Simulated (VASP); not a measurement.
Write the native input for VASP 6.6.1 that does the following.

- Task: single point
- Functional: PBE
- Potentials or basis: VASP PAW PBE potentials, release 64 (Mg, B)
- Cutoff: 520 eV
- k mesh: 6 × 5 × 1, shifted
- Occupations: tetrahedron
- Spin: no spin polarisation
- Dipole correction: no
- Further INCAR settings: ALGO = Normal; EDIFF = 1e-06; NBANDS = 11; NELMDL = -8

The structure of MgB2 lies in POSCAR:

```
MgB2
1.0
   -3.0779110000      0.0000000000      0.0000000000
   -0.0388630000      3.5418430000      0.0000000000
    0.0000000000      0.0000000000    -12.9222340000
Mg B
1 2
Direct
    0.4447250000      0.0029570000      0.8298540000
    0.9182260000      0.5084020000      0.8953920000
    0.4295780000      0.5072390000      0.9637190000
```

These files were run (other wordings do the same):

INCAR

```
SYSTEM = MgB2
  ALGO = Normal
  EDIFF = 1E-6
  ENCUT = 520
  GGA = PE
  GGA_COMPAT = .False.
  ISIF = 2
  ISMEAR = -5
  LASPH = .True.
  LCHARG = .False.
  LREAL = .False.
  LWAVE = .False.
  NBANDS = 11
  NELM = 120
  NELMDL = -8
  PREC = Accurate
  SIGMA = 0.1
```

KPOINTS

```
Automatic mesh
0
Gamma
  6 5 1
  0.5 0.5 0
```

Potentials or basis: VASP PAW PBE potentials, release 64 (Mg, B).

The run is started by

```sh
$ cat potpaw_PBE.64/Mg/POTCAR potpaw_PBE.64/B/POTCAR > POTCAR
$ mpirun -np 1 vasp_std > vasp.out
```

It gave:

```json
{"Largest force": "4.547 eV/Å", "Band gap on the k mesh": "zero (bands 4 and 5 overlap by 0.30 eV)"}
```

Caveat: there is no dipole correction, which matters where the two faces differ; tetrahedron occupations give inexact forces and stress in metals.

It took 28 s on 1 thread of Intel Xeon 8481C, on a shared host, peak memory 0.24 GiB.
